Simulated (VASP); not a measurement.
# Al6O (P-3m1) in VASP: single point with PBE

Aim: the single point of Al6O with PBE.

Everything below comes from runs of VASP 6.6.1. Logs are shortened: lines on timing, memory, paths and dates and some standing lists are left out, and cuts for length are marked.

## (1) The cell of the first run

Symmetry: P-3m1, No. 164, trigonal system. Conventional cell: a = 2.832 Å, b = 2.832 Å, c = 14.581 Å, α = 90.00°, β = 90.00°, γ = 120.00°. Within 3.7 Å of Al (site symmetry 3m) lie 12 Al at 2.83 to 2.88 Å. Within 2.9 Å of Al (site symmetry 3m) lie 3 O at 2.18 Å and 9 Al at 2.83 to 2.84 Å. Al (site symmetry 3m) has 12 Al at 2.83 to 2.88 Å and 1 O at 3.76 Å within 3.8 Å. O (site symmetry -3m) has 6 Al at 2.18 Å and 6 O at 2.83 Å within 2.9 Å.

## (2) Single point, PBE

Input file INCAR:

```
SYSTEM = Al6O
PREC = Accurate ; ENCUT = 600
EDIFF = 1E-6 ; ISMEAR = 0
SIGMA = 0.1 ; LREAL = .False.
LASPH = .True. ; NELM = 120
ALGO = Normal ; ISIF = 2
LWAVE = .False. ; LCHARG = .False.
GGA = PE ; NBANDS = 21
GGA_COMPAT = .False.
```

Input file KPOINTS:

```
Automatic mesh
0
Gamma
  6 6 2
  0 0 0
```

Input file POSCAR:

```
Al6O
1.0
    2.8323085988      0.0000000000      0.0000000000
   -1.4161542994      2.4528511979      0.0000000000
    0.0000000000      0.0000000000     14.5810650937
Al O
6 1
Direct
    0.6666666667      0.3333333333      0.4203425663
    0.3333333333      0.6666666667      0.5796574337
    0.6666666667      0.3333333333      0.9014676812
    0.3333333333      0.6666666667      0.0985323188
    0.0000000000      0.0000000000      0.2579472031
    0.0000000000      0.0000000000      0.7420527969
    0.0000000000      0.0000000000      0.0000000000
```

Potentials or basis: VASP PAW PBE potentials, release 64 (Al, O).

Run with:

```
> cat potpaw_PBE.64/Al/POTCAR potpaw_PBE.64/O/POTCAR > POTCAR
> mpirun -np 1 vasp_std > vasp.out
```

OUTCAR:

```text
SYSTEM = Al6O
   PREC = Accurate
   ENCUT = 600
   EDIFF = 1E-6
   ISMEAR = 0
   LREAL = .False.
   LASPH = .True.
   NELM = 120
   ISIF = 2
   GGA = PE

 ion  position               nearest neighbor table
   1  0.667  0.333  0.420-   2 2.84   2 2.84   2 2.84   5 2.88   5 2.88   5 2.88
   2  0.333  0.667  0.580-   1 2.84   1 2.84   1 2.84   6 2.88   6 2.88   6 2.88
   3  0.667  0.333  0.901-   7 2.18   7 2.18   7 2.18   6 2.84   6 2.84   6 2.84   4 3.31   4 3.31
                             4 3.31
   4  0.333  0.667  0.099-   7 2.18   7 2.18   7 2.18   5 2.84   5 2.84   5 2.84   3 3.31   3 3.31
                             3 3.31
   5  0.000  0.000  0.258-   4 2.84   4 2.84   4 2.84   1 2.88   1 2.88   1 2.88
   6  0.000  0.000  0.742-   3 2.84   3 2.84   3 2.84   2 2.88   2 2.88   2 2.88
   7  0.000  0.000  0.000-   3 2.18   4 2.18   4 2.18   3 2.18   3 2.18   4 2.18

  LATTYP: Found a hexagonal cell.
 ALAT       =     2.8323085988
 C/A-ratio  =     5.1481201942

  Lattice vectors:

 A1 = (   2.8323085988,   0.0000000000,   0.0000000000)
 A2 = (  -1.4161542994,   2.4528511979,   0.0000000000)
 A3 = (   0.0000000000,   0.0000000000,  14.5810650937)

Analysis of symmetry for initial positions (statically):
=====================================================================
 Subroutine PRICEL returns:
 Original cell was already a primitive cell.

 Routine SETGRP: Setting up the symmetry group for a
 hexagonal supercell.

 Subroutine GETGRP returns: Found 12 space group operations
 (whereof 12 operations were pure point group operations)
 out of a pool of 24 trial point group operations.

The static configuration has the point symmetry D_3d.

Analysis of symmetry for dynamics (positions and initial velocities):
=====================================================================
 Subroutine PRICEL returns:
 Original cell was already a primitive cell.

 Routine SETGRP: Setting up the symmetry group for a
 hexagonal supercell.

 Subroutine GETGRP returns: Found 12 space group operations
 (whereof 12 operations were pure point group operations)
 out of a pool of 24 trial point group operations.

The dynamic configuration has the point symmetry D_3d.

 Subroutine INISYM returns: Found 12 space group operations
 (whereof 12 operations are pure point group operations),
 and found     1 'primitive' translations

----------------------------------------------------------------------------------------

                                     Primitive cell

  volume of cell :     101.2980

  direct lattice vectors                    reciprocal lattice vectors
     2.832308599  0.000000000  0.000000000     0.353068871  0.203844408  0.000000000
    -1.416154299  2.452851198  0.000000000     0.000000000  0.407688816  0.000000000
     0.000000000  0.000000000 14.581065094     0.000000000  0.000000000  0.068582096

  length of vectors
     2.832308599  2.832308599 14.581065094     0.407688816  0.407688816  0.068582096

  position of ions in fractional coordinates (direct lattice)
     0.666666667  0.333333333  0.420342566
     0.333333333  0.666666667  0.579657434
     0.666666667  0.333333333  0.901467681
     0.333333333  0.666666667  0.098532319
     0.000000000  0.000000000  0.257947203
     0.000000000  0.000000000  0.742052797
     0.000000000  0.000000000  0.000000000

  ion indices of the primitive-cell ions
   primitive index   ion index
                 1           1
                 2           2
                 3           3
                 4           4
                 5           5
                 6           6
                 7           7

----------------------------------------------------------------------------------------

 KPOINTS: Automatic mesh

Automatic generation of k-mesh.
 Grid dimensions read from file:
 generate k-points for:    6    6    2

 Generating k-lattice:

  Cartesian coordinates                     Fractional coordinates (reciprocal lattice)
     0.058844812  0.033974068  0.000000000     0.166666667 -0.000000000  0.000000000
     0.000000000  0.067948136  0.000000000     0.000000000  0.166666667  0.000000000
     0.000000000  0.000000000  0.034291048     0.000000000  0.000000000  0.500000000

  Length of vectors
     0.067948136  0.067948136  0.034291048

  Shift w.r.t. Gamma in fractional coordinates (k-lattice)
     0.000000000  0.000000000  0.000000000

 Subroutine IBZKPT returns following result:
 ===========================================

 Found     14 irreducible k-points:

 Following reciprocal coordinates:
            Coordinates               Weight
  0.000000  0.000000  0.000000      1.000000
  0.166667  0.000000  0.000000      6.000000
  0.333333  0.000000  0.000000      6.000000
  0.500000  0.000000  0.000000      3.000000
  0.166667  0.166667  0.000000      6.000000
  0.333333  0.166667  0.000000     12.000000
  0.333333  0.333333  0.000000      2.000000
  0.000000  0.000000  0.500000      1.000000
  0.166667  0.000000  0.500000      6.000000
  0.333333  0.000000  0.500000      6.000000
  0.500000  0.000000  0.500000      3.000000
  0.166667  0.166667  0.500000      6.000000
  0.333333  0.166667  0.500000     12.000000
  0.333333  0.333333  0.500000      2.000000
   k-points           NKPTS =     14   k-points in BZ     NKDIM =     14   number of bands    NBANDS=     21
   number of dos      NEDOS =    301   number of ions     NIONS =      7
   total plane-waves  NPLWV =  69120
   dimension x,y,z NGX =    24 NGY =   24 NGZ =  120
   dimension x,y,z NGXF=    48 NGYF=   48 NGZF=  240
   ions per type =               6   1
   NGX,Y,Z   is equivalent  to a cutoff of  14.09, 14.09, 13.68 a.u.
   NGXF,Y,Z  is equivalent  to a cutoff of  28.17, 28.17, 27.36 a.u.
 SYSTEM =  Al6O
   PREC   = accura    normal or accurate (medium, high low for compatibility)
   ISTART =      0    job   : 0-new  1-cont  2-samecut
   ICHARG =      2    charge: 1-file 2-atom 10-const
   ISPIN  =      1    spin polarized calculation?
   LNONCOLLINEAR =      F non collinear calculations
   LSORBIT =      F    spin-orbit coupling
   LASPH  =      T    aspherical Exc in radial PAW
   ENCUT  =  600.0 eV  44.10 Ry    6.64 a.u.   5.66  5.66 29.12*2*pi/ulx,y,z
   NELM   =    120;   NELMIN=  2; NELMDL= -5     # of ELM steps
   EDIFF  = 0.1E-05   stopping-criterion for ELM
   LREAL  =      F    real-space projection
   EDIFFG = 0.1E-04   stopping-criterion for IOM
   NSW    =      0    number of steps for IOM
   IBRION =     -1    ionic relax: 0-MD 1-quasi-New 2-CG
   NFREE  =      0    steps in history (QN), initial steepest desc. (CG)
   ISIF   =      2    stress and relaxation
   ISYM   =      2    0-nonsym 1-usesym 2-fastsym
   POTIM  = 0.5000    time-step for ionic-motion
   TEBEG  =    0.0;   TEEND  =   0.0 temperature during run
   PSTRESS=    0.0 pullay stress
   NELECT =      24.0000    total number of electrons
   NUPDOWN=      -1.0000    fix difference up-down
   EMIN   =  10.00;   EMAX   =-10.00  energy-range for DOS
   EFERMI =   0.00;   METHOD = LEGACY
   ISMEAR =     0;   SIGMA  =   0.10  broadening in eV -4-tet -1-fermi 0-gaus
   EFERMI_NEDOS =   21; number of points for ismear=-14 and -15
   IALGO  =     38    algorithm
   IMIX   =      4    mixing-type and parameters
     AMIX     =   0.40;   BMIX     =  1.00
     AMIX_MAG =   1.60;   BMIX_MAG =  1.00
  volume/ion in A,a.u.               =      14.47        97.66
  Fermi-wavevector in a.u.,A,eV,Ry     =   1.013005  1.914302 13.962014  1.026179
  Thomas-Fermi vector in A             =   2.146148
   LORBIT       =      0    0 simple, 1 ext, 2 COOP (PROOUT), +10 PAW based schemes
   GGA     = PE    functional components
   LHFCALC =     F    Hartree Fock is set to
   AEXX    =    0.0000 exact exchange contribution
   IVDW    =     0    specifies the selected vdW correction
   LEPSILON=     F    determine dielectric tensor
   LRPA    =     F    only Hartree local field effects (RPA)
 non-spin polarized calculation
 Gauss-broadening in eV      SIGMA  =   0.10
  energy-cutoff  :      600.00
  volume of cell :      101.30
 maximum number of plane-waves:      3418
 NGX is ok and might be reduce to    24

 number of electron      24.0000001 magnetization

 Free energy of the ion-electron system (eV)
  ---------------------------------------------------
  ext. energy  EPLUGINS =         0.00000000
  ---------------------------------------------------
  free energy    TOTEN  =       -30.52798391 eV

  energy without entropy =      -30.52244286  energy(sigma->0) =      -30.52521339

 E-fermi :   8.5049     XC(G=0): -10.4785

 val. band max:        8.4338402872   @ k =   0.3333   0.0000   0.0000
 cond. band min:       8.5336078993   @ k =   0.5000   0.0000   0.5000
 fundamental gap:      0.0997676121
 Fermi energy:         8.5048966200

 k-point     1 :       0.0000    0.0000    0.0000
  band No.  band energies     occupation
      1     -13.0718      2.00000
      2      -2.5675      2.00000
      3      -2.5390      2.00000
      4      -1.0604      2.00000
      5      -1.0058      2.00000
      6       1.7080      2.00000
[... 13 lines left out ...]
     20      19.7127      0.00000
     21      19.8920      0.00000

 k-point     2 :       0.1667    0.0000    0.0000
  band No.  band energies     occupation
      1     -12.7961      2.00000
      2      -1.9514      2.00000
      3      -1.8624      2.00000
      4      -0.4541      2.00000
      5      -0.3864      2.00000
      6       2.0955      2.00000
[... 13 lines left out ...]
     20      16.7759      0.00000
     21      16.9154      0.00000
[... 247 lines left out ...]
      5       2.2870      2.00000
      6       2.8376      2.00000
[... 13 lines left out ...]
     20      12.4886      0.00000
     21      12.8336      0.00000

 k-point    14 :       0.3333    0.3333    0.5000
  band No.  band energies     occupation
      1     -11.6409      2.00000
      2       0.5458      2.00000
      3       0.5458      2.00000
      4       1.4257      2.00000
      5       5.3606      2.00000
      6       5.3606      2.00000
[... 13 lines left out ...]
     20      12.0611      0.00000
     21      12.0611      0.00000

------------------------ aborting loop because EDIFF is reached ----------------------------------------

  FORCE on cell =-STRESS in cart. coord.  units (eV):
  Direction    XX          YY          ZZ          XY          YZ          ZX
  --------------------------------------------------------------------------------------
  -------------------------------------------------------------------------------------
  Total        0.1380737      0.1380737      0.2171756      0.0000000      0.0000000      0.0000000
  in kB        2.1838381      2.1838381      3.4349514      0.0000000      0.0000000      0.0000000
  external PRESSURE =       2.6008759 kB  Pullay stress =       0.0000000 kB

 VOLUME and BASIS-vectors are now :
 -----------------------------------------------------------------------------
  energy-cutoff  :      600.00
  volume of cell :      101.30
      direct lattice vectors                 reciprocal lattice vectors
     2.832308599  0.000000000  0.000000000     0.353068871  0.203844408  0.000000000
    -1.416154299  2.452851198  0.000000000     0.000000000  0.407688816  0.000000000
     0.000000000  0.000000000 14.581065094     0.000000000  0.000000000  0.068582096

 POSITION                                       TOTAL-FORCE (eV/Angst)
 -----------------------------------------------------------------------------------
      1.41615      0.81762      6.12904         0.000000      0.000000     -0.023717
     -0.00000      1.63523      8.45202         0.000000     -0.000000      0.023717
      1.41615      0.81762     13.14436        -0.000000      0.000000     -0.033230
     -0.00000      1.63523      1.43671         0.000000      0.000000      0.033230
      0.00000      0.00000      3.76114        -0.000000     -0.000000      0.016732
      0.00000      0.00000     10.81992         0.000000      0.000000     -0.016732
      0.00000      0.00000      0.00000         0.000000      0.000000      0.000000
 -----------------------------------------------------------------------------------
    total drift:                               -0.000000      0.000000     -0.000000

  FREE ENERGIE OF THE ION-ELECTRON SYSTEM (eV)
  ---------------------------------------------------
  free  energy   TOTEN  =       -30.5279839111 eV

  energy  without entropy=      -30.5224428618  energy(sigma->0) =      -30.52521339
```

Run time: 42 s. Hardware: 1 thread of Intel Xeon (Emerald Rapids), shared host; peak memory 0.24 GiB.

Results:

* Free energy: -30.5280 eV
* Pressure: 0.3 GPa
* Largest force: 0.033 eV/Å
* Band gap on the k mesh: zero (bands 12 and 13 overlap by 3.79 eV)

Forces in eV/Å, atoms in the order of the input:
```
Al   0.000  0.000 -0.024
Al   0.000  0.000  0.024
Al   0.000  0.000 -0.033
Al   0.000  0.000  0.033
Al   0.000  0.000  0.017
Al   0.000  0.000 -0.017
O    0.000  0.000  0.000
```

Levels at points of the mesh, in eV from the Fermi level:
| k point | band 10 | band 11 | band 12 | band 13 | band 14 | band 15 |
| --- | --- | --- | --- | --- | --- | --- |
| (0.00, 0.00, 0.00) | -2.87 | -2.36 | 1.87 | 1.96 | 5.91 | 6.95 |
| (0.50, 0.00, 0.00) | -3.54 | -2.47 | -1.88 | -0.61 | -0.34 | 0.63 |
| (0.00, 0.00, 0.50) | -4.30 | -0.59 | -0.11 | 3.86 | 4.36 | 8.47 |
| (0.50, 0.00, 0.50) | -3.00 | -2.69 | -1.72 | -1.25 | 0.03 | 1.34 |

Caveat: the k points lie up to 0.43 Å⁻¹ apart, too coarse for converged energies and pressures of a metal.

The gap in the log of VASP goes by the Fermi energy; the results here count the filled bands.